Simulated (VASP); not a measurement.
# Ta8HO20 (a cell with a defect) in VASP: notebook, part 2 of 3

VASP 6.6.1. Earlier steps stand in the parts before.

### Step 3. Single point, PBEsol

File INCAR:

```
SYSTEM = Ta8HO20
ALGO = Normal ; EDIFF = 1E-6
ENCUT = 520 ; GGA = PS
GGA_COMPAT = .False. ; ISIF = 2
ISMEAR = -1 ; LASPH = .True.
LCHARG = .True. ; LELF = .True.
LREAL = .False. ; LVHAR = .True.
LWAVE = .False. ; NBANDS = 124
NELECT = 208.0 ; NELM = 120
PREC = Accurate ; SIGMA = 0.01
```

File KPOINTS:

```
k-points
0
Gamma
  1 1 1
  0 0 0
```

File POSCAR:

```
Ta8HO20
1.0
    0.0000000000     11.9846651800      3.5696847700
    5.7020527300      0.0000000000      3.5696847700
    5.7020527300     11.9846651800      0.0000000000
Ta O H
8 20 1
Direct
    0.1131971554      0.3781156952      0.7456429411
    0.6168746753      0.8956563598      0.2377260037
    0.3930518870      0.1038415684      0.7518260711
    0.8939656960      0.6112209930      0.2479850214
    0.2452395361      0.2379689574      0.3969899200
    0.7619760311      0.7629894352      0.8780067890
    0.2373917368      0.2493321931      0.1134269917
    0.7537837039      0.7620316548      0.5969429754
    0.3471412971      0.6526654730      0.5430770645
    0.7950465784      0.2131726992      0.0525663376
    0.1962634589      0.8039845266      0.9352603506
    0.6536032547      0.3468083306      0.4479859680
    0.4774577164      0.5272164302      0.1599110282
    0.9237806547      0.0789300132      0.6876714560
    0.0705534805      0.9309940595      0.3149195328
    0.5383872615      0.4627036556      0.8304145159
    0.3635992825      0.0088310820      0.3656263461
    1.0049567415      0.6484783319      0.7229630367
    0.0384977918      0.3961254593      0.2216625842
    0.6073289500      0.9617709456      0.6541379974
    0.1916089178      0.3000700716      0.5735172549
    0.7021010997      0.8122074033      0.0632118951
    0.3033441716      0.1878723120      0.9288386870
    0.8123583306      0.6981165004      0.4191827077
    0.2068099474      0.2014566346      0.7908260166
    0.7908549610      0.7992890898      0.2060479830
    0.2403907181      0.2535963182      0.2560199793
    0.7484218778      0.7614019154      0.7482591501
    0.1580769959      0.7886424535      0.5722302650
```

Potentials or basis: VASP PAW PBE potentials, release 64 (Ta_pv, O, H).

On the command line:

```
cat potpaw_PBE.64/Ta_pv/POTCAR potpaw_PBE.64/O/POTCAR potpaw_PBE.64/H/POTCAR > POTCAR
mpirun -np 1 vasp_gam > vasp.out
```

OUTCAR:

```text
SYSTEM = Ta8HO20
   EDIFF = 1E-6
   ENCUT = 520
   GGA = PS
   ISIF = 2
   ISMEAR = -1
   LASPH = .True.
   LREAL = .False.
   NELECT = 208.0
   NELM = 120
   PREC = Accurate

 ion  position               nearest neighbor table
   1  0.113  0.378  0.746-  21 1.82  25 1.85   9 1.90  10 1.91  18 2.19   2 3.49
   2  0.617  0.896  0.238-  22 1.82  26 1.88   9 1.91  10 1.93  17 2.10   1 3.49
   3  0.393  0.104  0.752-  23 1.82  11 1.90  12 1.90  25 1.95  20 1.97   4 3.54   4 3.60
   4  0.894  0.611  0.248-  24 1.82  11 1.90  12 1.90  26 1.95  19 1.99   3 3.54   3 3.60
   5  0.245  0.238  0.397-  17 1.86  13 1.89  27 1.89  14 1.91  21 2.01   6 3.42
   6  0.762  0.763  0.878-  28 1.87  13 1.88  14 1.88  18 1.92  22 2.01   5 3.42
   7  0.237  0.249  0.113-  19 1.82  16 1.89  15 1.90  27 1.94  23 2.00   8 3.47
   8  0.754  0.762  0.597-  20 1.82  16 1.89  15 1.90  28 1.95  24 1.98   7 3.47
   9  0.347  0.653  0.543-   1 1.90   2 1.91
  10  0.795  0.213  0.053-   1 1.91   2 1.93
  11  0.196  0.804  0.935-   4 1.90   3 1.90
  12  0.654  0.347  0.448-   4 1.90   3 1.90
  13  0.477  0.527  0.160-   6 1.88   5 1.89
  14  0.924  0.079  0.688-   6 1.88   5 1.91
  15  0.071  0.931  0.315-   8 1.90   7 1.90
  16  0.538  0.463  0.830-   8 1.89   7 1.89
  17  0.364  0.009  0.366-   5 1.86   2 2.10
  18  0.005  0.648  0.723-  29 1.05   6 1.92   1 2.19
  19  0.038  0.396  0.222-   7 1.82   4 1.99
  20  0.607  0.962  0.654-   8 1.82   3 1.97
  21  0.192  0.300  0.574-   1 1.82   5 2.01
  22  0.702  0.812  0.063-   2 1.82   6 2.01
  23  0.303  0.188  0.929-   3 1.82   7 2.00
  24  0.812  0.698  0.419-   4 1.82   8 1.98
  25  0.207  0.201  0.791-   1 1.85   3 1.95
  26  0.791  0.799  0.206-   2 1.88   4 1.95
  27  0.240  0.254  0.256-   5 1.89   7 1.94
  28  0.748  0.761  0.748-   6 1.87   8 1.95
  29  0.158  0.789  0.572-  18 1.05

  LATTYP: Found a face centered orthorhombic cell.
 ALAT       =     7.1393695400
 B/A-ratio  =     1.5973546958
 C/A-ratio  =     3.3573455227

  Lattice vectors:

 A1 = (   5.7020527300,  11.9846651800,   0.0000000000)
 A2 = (   0.0000000000,  11.9846651800,   3.5696847700)
 A3 = (   5.7020527300,   0.0000000000,   3.5696847700)

Analysis of symmetry for initial positions (statically):
=====================================================================
 Subroutine PRICEL returns:
 Original cell was already a primitive cell.

 Routine SETGRP: Setting up the symmetry group for a
 face centered orthorhombic supercell.

 Subroutine GETGRP returns: Found  1 space group operations
 (whereof  1 operations were pure point group operations)
 out of a pool of  8 trial point group operations.

The static configuration has the point symmetry C_1 .

Analysis of symmetry for dynamics (positions and initial velocities):
=====================================================================
 Subroutine PRICEL returns:
 Original cell was already a primitive cell.

 Routine SETGRP: Setting up the symmetry group for a
 face centered orthorhombic supercell.

 Subroutine GETGRP returns: Found  1 space group operations
 (whereof  1 operations were pure point group operations)
 out of a pool of  8 trial point group operations.

The dynamic configuration has the point symmetry C_1 .

 Subroutine INISYM returns: Found  1 space group operations
 (whereof  1 operations are pure point group operations),
 and found     1 'primitive' translations

[... 105 lines left out ...]
  0.000000  0.000000  0.000000      1.000000
   k-points           NKPTS =      1   k-points in BZ     NKDIM =      1   number of bands    NBANDS=    124
   number of dos      NEDOS =    301   number of ions     NIONS =     29
   total plane-waves  NPLWV = 480000
   dimension x,y,z NGX =    96 NGY =   50 NGZ =  100
   dimension x,y,z NGXF=   192 NGYF=  100 NGZF=  200
   ions per type =               8  20   1
   NGX,Y,Z   is equivalent  to a cutoff of  12.76, 12.36, 12.53 a.u.
   NGXF,Y,Z  is equivalent  to a cutoff of  25.53, 24.71, 25.05 a.u.
 SYSTEM =  Ta8HO20
   PREC   = accura    normal or accurate (medium, high low for compatibility)
   ISTART =      0    job   : 0-new  1-cont  2-samecut
   ICHARG =      2    charge: 1-file 2-atom 10-const
   ISPIN  =      1    spin polarized calculation?
   LNONCOLLINEAR =      F non collinear calculations
   LSORBIT =      F    spin-orbit coupling
   LASPH  =      T    aspherical Exc in radial PAW
   ENCUT  =  520.0 eV  38.22 Ry    6.18 a.u.  23.25 12.51 24.68*2*pi/ulx,y,z
   NELM   =    120;   NELMIN=  2; NELMDL= -5     # of ELM steps
   EDIFF  = 0.1E-05   stopping-criterion for ELM
   LREAL  =      F    real-space projection
   EDIFFG = 0.1E-04   stopping-criterion for IOM
   NSW    =      0    number of steps for IOM
   IBRION =     -1    ionic relax: 0-MD 1-quasi-New 2-CG
   NFREE  =      0    steps in history (QN), initial steepest desc. (CG)
   ISIF   =      2    stress and relaxation
   ISYM   =      2    0-nonsym 1-usesym 2-fastsym
   POTIM  = 0.5000    time-step for ionic-motion
   TEBEG  =    0.0;   TEEND  =   0.0 temperature during run
   PSTRESS=    0.0 pullay stress
   NELECT =     208.0000    total number of electrons
   NUPDOWN=      -1.0000    fix difference up-down
   EMIN   =  10.00;   EMAX   =-10.00  energy-range for DOS
   EFERMI =   0.00;   METHOD = LEGACY
   ISMEAR =    -1;   SIGMA  =   0.01  broadening in eV -4-tet -1-fermi 0-gaus
   EFERMI_NEDOS =   21; number of points for ismear=-14 and -15
   IALGO  =     38    algorithm
   IMIX   =      4    mixing-type and parameters
     AMIX     =   0.40;   BMIX     =  1.00
     AMIX_MAG =   1.60;   BMIX_MAG =  1.00
  volume/ion in A,a.u.               =      16.82       113.53
  Fermi-wavevector in a.u.,A,eV,Ry     =   1.232131  2.328390 20.655647  1.518147
  Thomas-Fermi vector in A             =   2.366913
   LORBIT       =      0    0 simple, 1 ext, 2 COOP (PROOUT), +10 PAW based schemes
   GGA     = PS    functional components
   LHFCALC =     F    Hartree Fock is set to
   AEXX    =    0.0000 exact exchange contribution
   IVDW    =     0    specifies the selected vdW correction
   LEPSILON=     F    determine dielectric tensor
   LRPA    =     F    only Hartree local field effects (RPA)
 non-spin polarized calculation
  energy-cutoff  :      520.00
  volume of cell :      487.88
 maximum number of plane-waves:      6579
 NGX is ok and might be reduce to    96

 number of electron     208.0000017 magnetization

 Free energy of the ion-electron system (eV)
  ---------------------------------------------------
  ext. energy  EPLUGINS =         0.00000000
  ---------------------------------------------------
  free energy    TOTEN  =      -287.19712899 eV

  energy without entropy =     -287.19712899  energy(sigma->0) =     -287.19712899

 E-fermi :  -0.4154     XC(G=0):  -8.6118

 val. band max:       -0.7480834163   @ k =   0.0000   0.0000   0.0000
 cond. band min:       2.3597690773   @ k =   0.0000   0.0000   0.0000
 fundamental gap:      3.1078524936
 Fermi energy:        -0.4154031470

 k-point     1 :       0.0000    0.0000    0.0000
  band No.  band energies     occupation
      1     -35.1137      2.00000
      2     -35.0907      2.00000
      3     -34.9286      2.00000
      4     -34.8734      2.00000
      5     -34.8164      2.00000
      6     -34.8033      2.00000
[... 108 lines left out ...]
    115       4.1481      0.00000
    116       4.2452      0.00000
 [bands above 116 left out]

------------------------ aborting loop because EDIFF is reached ----------------------------------------

  FORCE on cell =-STRESS in cart. coord.  units (eV):
  Direction    XX          YY          ZZ          XY          YZ          ZX
  --------------------------------------------------------------------------------------
  -------------------------------------------------------------------------------------
  Total        1.3503567     -1.1069133      9.1107559      0.2041804     -0.1618689      0.0081568
  in kB        4.4344736     -3.6350231     29.9190636      0.6705135     -0.5315659      0.0267862
  external PRESSURE =      10.2395047 kB  Pullay stress =       0.0000000 kB

 VOLUME and BASIS-vectors are now :
 -----------------------------------------------------------------------------
  energy-cutoff  :      520.00
  volume of cell :      487.88
      direct lattice vectors                 reciprocal lattice vectors
     0.000000000 11.984665180  3.569684770    -0.087687719  0.041719981  0.140068390
     5.702052730  0.000000000  3.569684770     0.087687719 -0.041719981  0.140068390
     5.702052730 11.984665180  0.000000000     0.087687719  0.041719981 -0.140068390

 POSITION                                       TOTAL-FORCE (eV/Angst)
 -----------------------------------------------------------------------------------
      6.40773     10.29291      1.75383         0.174306     -0.028961     -0.001976
      6.46261     10.24210      5.39926         0.163266      0.003230      0.002043
      4.87906     13.72098      1.77375        -0.097229     -0.069501      0.010417
      4.89924     13.68590      5.37304        -0.101347     -0.056715     -0.009982
      3.62057      7.69691      1.72490         0.108876      0.002786      0.029886
      9.35705     19.65464      5.44365         0.049866      0.058729     -0.041524
[... 21 lines left out ...]
      8.60817     17.93722      5.38959        -0.023959     -0.059398     -0.004032
      7.75977      8.75249      3.37949        -0.018879      0.004751      0.081322
 -----------------------------------------------------------------------------------
    total drift:                               -0.000063     -0.000244     -0.000006

  FREE ENERGIE OF THE ION-ELECTRON SYSTEM (eV)
  ---------------------------------------------------
  free  energy   TOTEN  =      -287.1971289938 eV

  energy  without entropy=     -287.1971289938  energy(sigma->0) =     -287.19712899
```

It took 5.3 min on 1 thread of Intel Xeon 8481C, shared host; peak memory 0.9 GiB.

What came out:

```yaml
Free_energy: -287.1971 eV
Largest_force: 0.177 eV/Å
```

Forces on the atoms (eV/Å):
```
Ta   0.174 -0.029 -0.002
Ta   0.163  0.003  0.002
Ta  -0.097 -0.070  0.010
Ta  -0.101 -0.057 -0.010
Ta   0.109  0.003  0.030
Ta   0.050  0.059 -0.042
Ta  -0.104  0.044  0.014
Ta  -0.096  0.050 -0.014
O    0.034  0.048  0.016
O    0.081 -0.015 -0.013
O   -0.084 -0.013 -0.001
O   -0.034 -0.058 -0.003
O    0.026 -0.001 -0.014
O    0.094 -0.047  0.027
O   -0.083  0.053  0.004
O   -0.039  0.019 -0.006
O   -0.115  0.073 -0.059
O   -0.064  0.046 -0.020
O    0.118 -0.072 -0.026
O    0.107 -0.058  0.027
O   -0.126 -0.088 -0.001
O   -0.129 -0.083  0.002
O    0.128  0.076 -0.003
O    0.119  0.069  0.004
O   -0.044  0.087 -0.040
O   -0.026  0.056  0.036
O   -0.016 -0.041  0.003
O   -0.024 -0.059 -0.004
H   -0.019  0.005  0.081
```

Caveat: the k points lie up to 1.07 Å⁻¹ apart, too coarse for converged energies, forces and pressures; the cell carries a net charge on a neutralising background, which shifts energy and pressure; the cell is charged against a uniform background, so pressure and absolute levels hang on convention; the PAW data sets were made with another functional, which shifts forces and pressure a little; spin-orbit coupling is left out, which moves the levels of the heavy elements.

(Continued in part 3 of 3.)
